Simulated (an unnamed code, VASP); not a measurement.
**HfSi3O8 in VASP and in the unnamed code**

```xyz
12
Lattice="5.2973 0.0052 -0.0203 -2.6234 4.5994 0.0335 -0.1743 -0.0934 9.0879" Properties=species:S:1:pos:R:3 pbc="T T T"
Hf   -0.2170    2.9414    8.5383
Si    2.6495    1.5493    3.9297
Si    2.5582    1.4654    0.7314
Si    0.0126    3.0742    4.9848
O     3.2122    0.0229    0.3476
O     1.3916    2.2519    4.6878
O    -1.2570    2.3134    4.3012
O     3.4819    2.6565    0.1117
O    -0.2004    3.1383    6.5943
O     2.3943    1.6446    2.3334
O     2.7668   -0.0136    4.3613
O     0.9153    1.4701    9.1078
```

Change from the starting cell: cell x1, atoms moved at random (sigma 0.05 Å) and cell strained at random (1.5 %), then relaxed without symmetry.

Alike in both runs: functional PBE; k mesh 4 × 4 × 2; occupations gaussian, width 0.1 eV; no spin polarisation.

The unnamed code relaxed the structure, and its values are those at the end. VASP's run is a single point on that final structure, the one shown.

```csv
,VASP,unnamed code
version,VASP 6.6.1,unnamed code
potentials or method,"VASP PAW PBE potentials, release 64 (Hf_pv, Si, O)","scalar-relativistic, plane waves, PAW"
plane-wave cutoff (eV),520,420
valence electrons in the cell,70,86
```

```csv
,VASP,unnamed code,unnamed code less VASP
gap on the k mesh at the Fermi level (eV),5.02,5.03,+0.010
least direct gap on the mesh (eV),5.03,5.04,+0.010
pressure (GPa),-0.2,0.0,+0.24
rms of the force components (eV/Å),0.062,0.008,-0.0543
```

The functional is the same, so the differences come from potentials, cutoffs and numerics. VASP's potentials hold 70 valence electrons a cell and the unnamed code's 86, so a difference there can come from the potentials and not from the codes.

Neither program's run includes spin-orbit coupling.

How long it took:

|  | VASP | unnamed code |
| --- | --- | --- |
| wall time | not given | 68 s |
| run on | 1 core | 4 threads |
| processor | Intel Xeon Platinum 8259CL (Skylake/Cascade Lake) | Arm Neoverse V1 |
| launch command | `mpirun -np 1 vasp_std > vasp.out` | `dft run input.yaml --threads 4 --pin off --max-ram 8192MiB --backend cpu --events-out ev --progress --plain --runs-dir out` |

Each run was timed once on a shared host, so it is rough. The unnamed code's time covers its whole relaxation, of 10 steps. The unnamed code was a development build.
